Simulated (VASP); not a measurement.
# SnO2 (P1) in VASP: relaxation of cell and atoms with PBE

Aim: the relaxation of cell and atoms of SnO2 with PBE.

Program: VASP 6.6.1. These are calculated values, not measurements. Logs are shortened: lines on timing, memory, paths and dates and some standing lists are left out, and cuts for length are marked.

## Step 1: The cell of the first run

The typed cell holds 6 atoms: a = 3.243 Å, b = 5.425 Å, c = 5.633 Å, α = 89.18°, β = 90.53°, γ = 90.65°.

## Step 2: Relaxation of cell and atoms, PBE

File INCAR:

```
PREC = Accurate
ENCUT = 600
EDIFF = 1E-6
ISMEAR = 0
SIGMA = 0.1
LREAL = False
LASPH = True
NELM = 80
ALGO = Normal
ISIF = 3
LWAVE = False
LCHARG = False
GGA = PE
IBRION = 2
NSW = 80
EDIFFG = -0.025
```

File KPOINTS:

```
Automatic mesh
0
Gamma
  4 4 4
```

File POSCAR:

```
SnO2
1.0
   -1.6342711171      2.8005967333     -0.0183068983
    0.0496070675     -0.0073127889      5.4247503972
    4.8907331243      2.7936222109      0.0400264903
Sn O
2 4
Direct
    1.0130960728      0.9758811305     -0.0140903923
    0.4901593478      1.0509798852      0.4838546616
    0.4686499915      0.1815748981      0.1713123152
    1.0469065768      0.1556822072      0.6293334181
    1.0132919452      0.8544747669      0.3854603989
    0.4678960660      0.7814071121      0.8441295985
```

Potentials or basis: VASP PAW PBE potentials, release 64 (Sn_d, O).

Launch:

```bash
> cat potpaw_PBE.64/Sn_d/POTCAR potpaw_PBE.64/O/POTCAR > POTCAR
> mpirun -np 1 vasp_std > vasp.out
```

OUTCAR:

```text
PREC = Accurate
   ENCUT = 600
   EDIFF = 1E-6
   ISMEAR = 0
   LREAL = False
   LASPH = True
   NELM = 80
   ISIF = 3
   GGA = PE
   IBRION = 2
   NSW = 80
   EDIFFG = -0.025

 ion  position               nearest neighbor table
   1  0.013  0.976  0.986-   6 2.00   3 2.12   6 2.20   4 2.22   5 2.34   3 2.36   2 3.22   2 3.25
                             2 3.31   2 3.32
   2  0.490  0.051  0.484-   4 1.76   3 1.89   5 1.95   4 2.05   5 2.10   6 2.49   1 3.22   1 3.25
                             1 3.31   1 3.32
   3  0.469  0.182  0.171-   2 1.89   1 2.12   1 2.36
   4  0.047  0.156  0.629-   2 1.76   2 2.05   1 2.22
   5  0.013  0.854  0.385-   2 1.95   2 2.10   1 2.34
   6  0.468  0.781  0.844-   1 2.00   1 2.20   2 2.49

  LATTYP: Found a triclinic cell.
 ALAT       =     6.3519032067
 B/A-ratio  =     1.2222833810
 C/A-ratio  =     0.5104942322
 COS(alpha) =     0.0012375151
 COS(beta)  =     0.5202463521
 COS(gamma) =     0.5885070531

  Lattice vectors:

 A1 = (   1.6838781846,  -2.8079095222,   5.4430572955)
 A2 = (  -4.8411260568,  -2.8009349998,   5.3847239069)
 A3 = (   1.6342711171,  -2.8005967333,   0.0183068983)

Analysis of symmetry for initial positions (statically):
=====================================================================
 Subroutine PRICEL returns:
 Original cell was already a primitive cell.

 Routine SETGRP: Setting up the symmetry group for a
 triclinic supercell.

 Subroutine GETGRP returns: Found  1 space group operations
 (whereof  1 operations were pure point group operations)
 out of a pool of  2 trial point group operations.

The static configuration has the point symmetry C_1 .

Analysis of symmetry for dynamics (positions and initial velocities):
=====================================================================
 Subroutine PRICEL returns:
 Original cell was already a primitive cell.

 Routine SETGRP: Setting up the symmetry group for a
 triclinic supercell.

 Subroutine GETGRP returns: Found  1 space group operations
 (whereof  1 operations were pure point group operations)
 out of a pool of  2 trial point group operations.

The dynamic configuration has the point symmetry C_1 .

 Subroutine INISYM returns: Found  1 space group operations
 (whereof  1 operations are pure point group operations),
 and found     1 'primitive' translations

----------------------------------------------------------------------------------------

                                     Primitive cell

  volume of cell :      99.0613

  direct lattice vectors                    reciprocal lattice vectors
    -1.634271117  2.800596733 -0.018306898    -0.152986086  0.267804168  0.001760005
     0.049607067 -0.007312789  5.424750397    -0.001647875  0.000243486  0.184355676
     4.890733124  2.793622211  0.040026490     0.153363716  0.089486081 -0.001281816

  length of vectors
     3.242609950  5.424982139  5.632512554     0.308426511  0.184363201  0.177566413

  position of ions in fractional coordinates (direct lattice)
     0.013096073  0.975881130  0.985909608
     0.490159348  0.050979885  0.483854662
     0.468649992  0.181574898  0.171312315
     0.046906577  0.155682207  0.629333418
     0.013291945  0.854474767  0.385460399
     0.467896066  0.781407112  0.844129598

  ion indices of the primitive-cell ions
   primitive index   ion index
                 1           1
                 2           2
                 3           3
                 4           4
                 5           5
                 6           6

----------------------------------------------------------------------------------------

 KPOINTS: Automatic mesh

Automatic generation of k-mesh.
 Grid dimensions read from file:
 generate k-points for:    4    4    4

 Generating k-lattice:

  Cartesian coordinates                     Fractional coordinates (reciprocal lattice)
    -0.038246522  0.066951042  0.000440001     0.250000000  0.000000000 -0.000000000
    -0.000411969  0.000060871  0.046088919    -0.000000000  0.250000000  0.000000000
     0.038340929  0.022371520 -0.000320454     0.000000000  0.000000000  0.250000000

  Length of vectors
     0.077106628  0.046090800  0.044391603

  Shift w.r.t. Gamma in fractional coordinates (k-lattice)
     0.000000000  0.000000000  0.000000000

 Subroutine IBZKPT returns following result:
 ===========================================

 Found     36 irreducible k-points:

 Following reciprocal coordinates:
            Coordinates               Weight
  0.000000  0.000000  0.000000      1.000000
  0.250000  0.000000 -0.000000      2.000000
  0.500000  0.000000 -0.000000      1.000000
  0.000000  0.250000  0.000000      2.000000
  0.250000  0.250000  0.000000      2.000000
  0.500000  0.250000  0.000000      2.000000
[... 16 lines left out ...]
 -0.000000 -0.250000  0.250000      2.000000
  0.250000 -0.250000  0.250000      2.000000
 [... further k-points ...]
   k-points           NKPTS =     36   k-points in BZ     NKDIM =     36   number of bands    NBANDS=     31
   number of dos      NEDOS =    301   number of ions     NIONS =      6
   total plane-waves  NPLWV =  64512
   dimension x,y,z NGX =    28 NGY =   48 NGZ =   48
   dimension x,y,z NGXF=    56 NGYF=   96 NGZF=   96
   ions per type =               2   4
   NGX,Y,Z   is equivalent  to a cutoff of  14.36, 14.71, 14.17 a.u.
   NGXF,Y,Z  is equivalent  to a cutoff of  28.71, 29.42, 28.33 a.u.
 SYSTEM =  unknown system
   PREC   = accura    normal or accurate (medium, high low for compatibility)
   ISTART =      0    job   : 0-new  1-cont  2-samecut
   ICHARG =      2    charge: 1-file 2-atom 10-const
   ISPIN  =      1    spin polarized calculation?
   LNONCOLLINEAR =      F non collinear calculations
   LSORBIT =      F    spin-orbit coupling
   LASPH  =      T    aspherical Exc in radial PAW
   ENCUT  =  600.0 eV  44.10 Ry    6.64 a.u.   6.48 10.84 11.25*2*pi/ulx,y,z
   NELM   =     80;   NELMIN=  2; NELMDL= -5     # of ELM steps
   EDIFF  = 0.1E-05   stopping-criterion for ELM
   LREAL  =      F    real-space projection
   EDIFFG = -.3E-01   stopping-criterion for IOM
   NSW    =     80    number of steps for IOM
   IBRION =      2    ionic relax: 0-MD 1-quasi-New 2-CG
   NFREE  =      1    steps in history (QN), initial steepest desc. (CG)
   ISIF   =      3    stress and relaxation
   ISYM   =      2    0-nonsym 1-usesym 2-fastsym
   POTIM  = 0.5000    time-step for ionic-motion
   TEBEG  =    0.0;   TEEND  =   0.0 temperature during run
   PSTRESS=    0.0 pullay stress
   NELECT =      52.0000    total number of electrons
   NUPDOWN=      -1.0000    fix difference up-down
   EMIN   =  10.00;   EMAX   =-10.00  energy-range for DOS
   EFERMI =   0.00;   METHOD = LEGACY
   ISMEAR =     0;   SIGMA  =   0.10  broadening in eV -4-tet -1-fermi 0-gaus
   EFERMI_NEDOS =   21; number of points for ismear=-14 and -15
   IALGO  =     38    algorithm
   IMIX   =      4    mixing-type and parameters
     AMIX     =   0.40;   BMIX     =  1.00
     AMIX_MAG =   1.60;   BMIX_MAG =  1.00
  volume/ion in A,a.u.               =      16.51       111.42
  Fermi-wavevector in a.u.,A,eV,Ry     =   1.320610  2.495591 23.728714  1.744011
  Thomas-Fermi vector in A             =   2.450424
   LORBIT       =      0    0 simple, 1 ext, 2 COOP (PROOUT), +10 PAW based schemes
   GGA     = PE    functional components
   LHFCALC =     F    Hartree Fock is set to
   AEXX    =    0.0000 exact exchange contribution
   IVDW    =     0    specifies the selected vdW correction
   LEPSILON=     F    determine dielectric tensor
   LRPA    =     F    only Hartree local field effects (RPA)
 conjugate gradient relaxation of ions
 non-spin polarized calculation
 Gauss-broadening in eV      SIGMA  =   0.10
  energy-cutoff  :      600.00
  volume of cell :       99.06
 maximum number of plane-waves:      3330
 NGX is ok and might be reduce to    28

--------------------------------------- Ionic step        1  -------------------------------------------

 number of electron      52.0000002 magnetization

 Free energy of the ion-electron system (eV)
  ---------------------------------------------------
  ext. energy  EPLUGINS =         0.00000000
  ---------------------------------------------------
  free energy    TOTEN  =       -33.14681309 eV

  energy without entropy =      -33.14681309  energy(sigma->0) =      -33.14681309

------------------------ aborting loop because EDIFF is reached ----------------------------------------

  FORCE on cell =-STRESS in cart. coord.  units (eV):
  Direction    XX          YY          ZZ          XY          YZ          ZX
  --------------------------------------------------------------------------------------
  -------------------------------------------------------------------------------------
  Total       12.3209210      6.7611701      6.6227854     -1.7862523      0.6983268      5.5233294
  in kB      199.2736458    109.3524589    107.1142802    -28.8901299     11.2944576     89.3321190
  external PRESSURE =     138.5801283 kB  Pullay stress =       0.0000000 kB
[... 101 lines left out ...]
  FREE ENERGIE OF THE ION-ELECTRON SYSTEM (eV)
  ---------------------------------------------------
  free  energy   TOTEN  =       -35.4616081702 eV

  energy  without entropy=      -35.4616081702  energy(sigma->0) =      -35.46160817

 E-fermi :   1.9261     XC(G=0):  -8.7999

 val. band max:        1.4550768451   @ k =   0.5000   0.0000  -0.0000
 cond. band min:       2.8474142081   @ k =   0.0000   0.0000   0.0000
 fundamental gap:      1.3923373629
 Fermi energy:         1.9260843916

 k-point     1 :       0.0000    0.0000    0.0000
  band No.  band energies     occupation
      1     -19.1691      2.00000
      2     -18.7711      2.00000
      3     -18.6891      2.00000
      4     -18.6134      2.00000
      5     -18.6001      2.00000
      6     -18.5899      2.00000
[... 805 lines left out ...]
     30       9.4469      0.00000
     31       9.6823      0.00000

 [... further k-points ...]

[... ionic steps 4 to 21 ...]

--------------------------------------- Ionic step       22  -------------------------------------------

 number of electron      51.9999993 magnetization

------------------------ aborting loop because EDIFF is reached ----------------------------------------

  FORCE on cell =-STRESS in cart. coord.  units (eV):
  Direction    XX          YY          ZZ          XY          YZ          ZX
  --------------------------------------------------------------------------------------
  -------------------------------------------------------------------------------------
  Total        0.0902045      0.0335035     -0.0483341      0.0198759      0.0053168     -0.0392166
  in kB        1.4790136      0.5493311     -0.7924975      0.3258899      0.0871761     -0.6430046
  external PRESSURE =       0.4119490 kB  Pullay stress =       0.0000000 kB
[... 65 lines left out ...]
  energy  without entropy=      -36.3794703072  energy(sigma->0) =      -36.37947031

--------------------------------------- Ionic step       24  -------------------------------------------

 number of electron      51.9999993 magnetization

 Free energy of the ion-electron system (eV)
  ---------------------------------------------------
  ext. energy  EPLUGINS =         0.00000000
  ---------------------------------------------------
  free energy    TOTEN  =       -36.37964740 eV

  energy without entropy =      -36.37964740  energy(sigma->0) =      -36.37964740

 E-fermi :   2.4416     XC(G=0):  -9.1951

 val. band max:        1.9578632506   @ k =   0.2500  -0.2500   0.2500
 cond. band min:       4.1563357091   @ k =   0.0000   0.0000   0.0000
 fundamental gap:      2.1984724585
 Fermi energy:         2.4416305544

 k-point     1 :       0.0000    0.0000    0.0000
  band No.  band energies     occupation
      1     -18.5303      2.00000
      2     -17.9739      2.00000
      3     -17.7564      2.00000
      4     -17.7556      2.00000
      5     -17.7274      2.00000
      6     -17.6735      2.00000
[... 805 lines left out ...]
     30      10.7976      0.00000
     31      11.2840      0.00000

 [... further k-points ...]

------------------------ aborting loop because EDIFF is reached ----------------------------------------

  FORCE on cell =-STRESS in cart. coord.  units (eV):
  Direction    XX          YY          ZZ          XY          YZ          ZX
  --------------------------------------------------------------------------------------
  -------------------------------------------------------------------------------------
  Total        0.0177564      0.0013035     -0.0662048      0.0072857     -0.0133773     -0.0135358
  in kB        0.2912154      0.0213783     -1.0857985      0.1194891     -0.2193954     -0.2219958
  external PRESSURE =      -0.2577349 kB  Pullay stress =       0.0000000 kB
[... 21 lines left out ...]
  FREE ENERGIE OF THE ION-ELECTRON SYSTEM (eV)
  ---------------------------------------------------
  free  energy   TOTEN  =       -36.3796473964 eV

  energy  without entropy=      -36.3796473964  energy(sigma->0) =      -36.37964740

 reached required accuracy - stopping structural energy minimisation
```

It took 24 min on 1 thread of Intel Xeon Platinum 8375C at 2.90GHz (Ice Lake), shared host; peak memory 0.32 GiB.

Results:

```yaml
Free_energy: -36.3796 eV
Relaxed_volume: 16.28 Å³/atom
Relaxed_cell: a = 3.233 Å, b = 5.411 Å, c = 5.597 Å, α = 86.33°, β = 89.98°, γ = 90.95°
Space_group_after_relaxing_to_0.1_Å: C2/m (No. 12)
Energy_gained_by_relaxing: 538.8 meV/atom
Ionic_steps: 24
Pressure_after_relaxing: 0.0 GPa
Largest_force_after_relaxing: 0.020 eV/Å
Band_gap_on_the_k_mesh: 2.20 eV (least direct gap 2.42 eV)
```

Forces in eV/Å, atoms in the order of the input:
```
Sn   0.015 -0.011 -0.004
Sn   0.008  0.002 -0.005
O   -0.008  0.002  0.007
O    0.000  0.007  0.018
O   -0.012 -0.005 -0.012
O   -0.003  0.006 -0.004
```

Stress tensor (GPa, compression positive):
```
 0.03  0.01 -0.02
 0.01  0.00 -0.02
-0.02 -0.02 -0.11
```

Step by step:
| step | energy change (eV) | largest force (eV/Å) | pressure (GPa) | volume (Å³) |
| --- | --- | --- | --- | --- |
| 1 | 0.0000 | 11.0359 | 13.86 | 99.06 |
| 2 | -0.8225 | 2.3323 | -14.26 | 120.67 |
| 3 | -2.3148 | 2.2388 | -7.72 | 108.08 |
| 4 | -2.3272 | 2.2331 | -7.25 | 107.63 |
| 5 | -2.3352 | 2.2111 | -6.28 | 106.79 |
| 6 | -2.9671 | 1.0345 | 0.77 | 99.13 |
| 7 | -2.9702 | 1.1188 | 1.52 | 98.57 |
| 8 | -3.1200 | 0.6415 | -0.31 | 99.00 |
| 9 | -3.1307 | 0.6904 | -0.70 | 99.15 |
| 10 | -3.1826 | 0.4655 | 0.36 | 98.29 |
| 11 | -3.1859 | 0.5503 | 0.80 | 98.01 |
| 12 | -3.2060 | 0.3062 | -0.60 | 98.81 |
| 13 | -3.2061 | 0.2943 | -0.53 | 98.77 |
| 14 | -3.2165 | 0.2045 | 0.07 | 98.30 |
| 15 | -3.2175 | 0.3065 | 0.35 | 98.10 |
| 16 | -3.2256 | 0.1627 | -0.09 | 98.25 |
| 17 | -3.2268 | 0.1739 | -0.35 | 98.33 |
| 18 | -3.2311 | 0.1181 | 0.16 | 97.85 |
| 19 | -3.2312 | 0.1228 | 0.20 | 97.80 |
| 20 | -3.2323 | 0.0578 | -0.26 | 97.97 |
| 21 | -3.2323 | 0.0608 | -0.17 | 97.94 |
| 22 | -3.2327 | 0.0392 | 0.04 | 97.72 |
| 23 | -3.2327 | 0.0360 | 0.02 | 97.73 |
| 24 | -3.2328 | 0.0197 | -0.03 | 97.69 |

Final structure:
```cif
data_structure
_symmetry_space_group_name_H-M 'P 1'
_symmetry_Int_Tables_number 1
_cell_length_a 3.2327
_cell_length_b 5.4114
_cell_length_c 5.5967
_cell_angle_alpha 86.333
_cell_angle_beta 89.984
_cell_angle_gamma 90.947
_cell_volume 97.69
loop_
_atom_site_label
_atom_site_type_symbol
_atom_site_fract_x
_atom_site_fract_y
_atom_site_fract_z
_atom_site_occupancy
Sn1 Sn 0.00033 0.99997 0.99994 1
Sn2 Sn 0.49997 0.00008 0.49993 1
O1 O 0.50521 0.18754 0.15523 1
O2 O 0.00496 0.18739 0.65520 1
O3 O 0.99478 0.81258 0.34493 1
O4 O 0.49476 0.81243 0.84478 1
```

Levels at points of the mesh, in eV from the valence-band top:
```csv
k point,band 22,band 23,band 24,band 25,band 26,band 27,band 28,band 29,band 30,band 31
"(0.00, 0.00, 0.00)",-0.79,-0.78,-0.41,-0.33,-0.22,2.20,5.33,5.84,7.50,10.18
"(0.50, 0.00, 0.00)",-1.90,-0.61,-0.61,-0.03,-0.03,5.79,5.80,8.98,8.99,9.40
"(0.00, 0.50, 0.00)",-0.88,-0.78,-0.77,-0.45,-0.13,2.90,5.25,5.59,7.15,10.34
"(0.50, 0.50, 0.00)",-1.97,-0.36,-0.36,-0.07,-0.07,5.78,5.79,8.57,8.57,9.46
"(0.00, 0.00, 0.50)",-1.43,-0.48,-0.48,-0.09,-0.09,4.37,4.37,7.32,7.32,8.94
"(0.50, 0.00, 0.50)",-1.29,-0.41,-0.41,-0.14,-0.12,5.31,5.33,7.33,7.38,10.53
"(0.00, 0.50, 0.50)",-1.16,-0.51,-0.51,-0.32,-0.32,4.57,4.57,6.83,6.84,9.63
"(0.50, 0.50, 0.50)",-1.09,-0.44,-0.44,-0.23,-0.21,5.26,5.27,7.27,7.32,10.23
```

Caveat: the k points lie up to 0.49 Å⁻¹ apart in the final cell; spin-orbit coupling is left out, which moves the levels of the heavy elements. A k mesh can miss the band edges.
